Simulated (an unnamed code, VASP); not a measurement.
## One calculation of Ta, two programs

```xyz
8
Lattice="2.9436 0.0000 0.0000 -1.4718 2.5493 0.0000 0.0000 0.0000 20.0280" Properties=species:S:1:pos:R:3 pbc="T T T"
Ta    0.0000    0.0000    0.0000
Ta    0.0000    1.6995    2.5035
Ta    0.0000    0.0000    5.0070
Ta    1.4718    0.8498    7.5105
Ta    0.0000    0.0000   10.0140
Ta    0.0000    1.6995   12.5175
Ta    0.0000    0.0000   15.0210
Ta    1.4718    0.8498   17.5245
```

Alike in both runs: functional PBE; k mesh 18 × 18 × 3; occupations gaussian, width 0.1 eV; no spin polarisation.

The unnamed code relaxed the structure, and its values are those at the end. VASP's run is a single point on that final structure, the one shown.

|  | VASP | unnamed code |
| --- | --- | --- |
| version | VASP 6.6.1 | unnamed code |
| potentials or method | VASP PAW PBE potentials, release 64 (Ta_pv) | scalar-relativistic, plane waves, PAW |
| plane-wave cutoff (eV) | 520 | 420 |
| valence electrons in the cell | 88 | 104 |

```csv
,VASP,unnamed code,unnamed code less VASP
gap on the k mesh at the Fermi level (eV),none,none,-
pressure (GPa),0.0,0.0,-0.03
```

A gap of «none» marks a metal or a gap that the smearing closes. With one functional, cell and mesh, what is left measures potentials, basis and numerics. VASP's potentials hold 88 valence electrons a cell and the unnamed code's 104, so a difference there can come from the potentials and not from the codes.

Neither program's run includes spin-orbit coupling.

How long it took:

- unnamed code: 7.5 min of wall time on 1 thread of an Intel Xeon at 2.5 GHz (Skylake/Cascade Lake), started by `dft run input.yaml --threads 1 --pin off --max-ram 2560MiB --backend cpu --events-out ev --progress --plain --runs-dir out`.

Each time is that of a single run on a host shared with other jobs, which can slow it. The unnamed code's time covers its whole relaxation, of 6 steps. The unnamed code was a development build.
